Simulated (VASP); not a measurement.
Crystal: Fe.

```
CELL_PARAMETERS angstrom
0.00000 1.82021 1.82021
1.82021 0.00000 1.82021
1.82021 1.82021 0.00000
ATOMIC_POSITIONS crystal
Fe 0.00000 0.00000 0.00000
```

This isn't the form of Fe at room conditions, which is bcc.

Base run:

| Item | Value |
| --- | --- |
| Program | VASP 6.6.1 |
| Functional | PBE |
| Potentials or basis | VASP PAW PBE potentials, release 64 (Fe) |
| Cutoff | 520 eV |
| k mesh | 20 × 20 × 20 |
| Occupations | gaussian, width 0.05 eV |
| Spin | collinear spin, ferromagnetic start |
| Starting moments | [2.92] μB |

Its results: pressure -0.2 GPa; net moment 2.61 μB per cell.

The run is repeated on the same cell with these changes: moments at the start from [2.92] to [0.5]. What comes out?

Pressure -31.8 GPa; net moment 0.00 μB per cell.

Caveats: the cell stands under tension (at least some runs).

Of two timed runs behind this (PBE single point), the shorter took 1.7 min of wall time and the longer 2.5 min, on one MPI rank of Intel Xeon Platinum 8488C (Sapphire Rapids). Launch command: `mpirun -np 1 vasp_std > vasp.out`. The hosts were shared with other jobs.
